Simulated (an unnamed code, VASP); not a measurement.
# Cs in VASP and in the unnamed code

The input INCAR:

```
PREC     = Accurate       # precision mode
ENCUT    = 500            # plane-wave cutoff, eV
EDIFF    = 1E-7           # SCF threshold, eV
ISMEAR   = 0              # smearing method
SIGMA    = 0.1            # smearing width, eV
LREAL    = False          # projectors in reciprocal space
LASPH    = True           # aspherical terms in the spheres
NELM     = 120            # most SCF steps
ALGO     = Normal         # electronic algorithm
ISIF     = 3              # what is computed and relaxed
LWAVE    = False          # write WAVECAR
LCHARG   = False          # write CHGCAR
GGA      = PE             # functional
IBRION   = 2              # ionic algorithm
NSW      = 100            # ionic steps
EDIFFG   = -0.005         # ionic threshold
GGA_COMPAT= False        
NELMIN   = 4
```

File KPOINTS:

```
Automatic mesh
0
Gamma
  9 9 6
```

POSCAR

```
Cs
1.0
    5.4050830000      0.0000000000      0.0000000000
   -2.7025410000      4.6809390000      0.0000000000
    0.0000000000      0.0000000000      8.8264630000
Cs
2
Direct
    0.0000000000      0.0000000000      0.0000000000
    0.3333333300      0.6666666700      0.5000000000
```

Input for the unnamed code:

```yaml
crystal:
  lattice:
    - [5.405083, 0.0, 0.0]
    - [-2.702541, 4.680939, 0.0]
    - [0.0, 0.0, 8.826463]
  atoms:
    - { symbol: Cs, position: [0.0, 0.0, 0.0] }
    - { symbol: Cs, position: [0.33333333, 0.66666667, 0.5] }
basis:
  ecutwfc: 420
kpoints:
  mp_grid: { grid: [9, 9, 6] }
hamiltonian:
  xc: pbe
scf:
  occupations: { method: gaussian, width: 0.1 }
output:
  forces: true
  stress: true
  eigenvalues: true
relax:
  adjacent_minimum: "off"
  f_tol: 0.005
  max_steps: 80
  cell: { stress_tol: 0.05 }
```

Alike in both runs: task relaxation of cell and atoms; functional PBE; k mesh 9 × 9 × 6; occupations gaussian, width 0.1 eV; no spin polarisation.

|  | VASP | unnamed code |
| --- | --- | --- |
| version | VASP 6.6.1 | unnamed code |
| potentials or method | VASP PAW PBE potentials, release 64 (Cs_sv) | scalar-relativistic, plane waves, PAW |
| plane-wave cutoff (eV) | 500 | 420 |
| valence electrons in the cell | 18 | 18 |

|  | VASP | unnamed code | unnamed code less VASP |
| --- | --- | --- | --- |
| gap on the k mesh at the Fermi level, each at its own relaxed structure (eV) | none | none | - |
| relaxed volume (Å³/atom) | 116.79 | 116.96 | +0.172 |
| relaxed length of the cell vector where the two differ most in proportion (Å) | 5.470 | 5.476 | +0.0063 |

A gap of «none» marks a metal or a gap that the smearing closes.

Spin-orbit coupling is off throughout.

Cost of the runs:

- unnamed code: 15 s of wall time on 1 thread of an AMD EPYC 9R45 (Zen 5), started by `dft run input.yaml --threads 1 --pin off --max-ram 2560MiB --backend cpu --events-out ev --progress --plain --runs-dir out`.

Each time is that of a single run on a shared host, so it is rough. The unnamed code's time covers its whole relaxation, of 4 steps. The unnamed code was a development build.
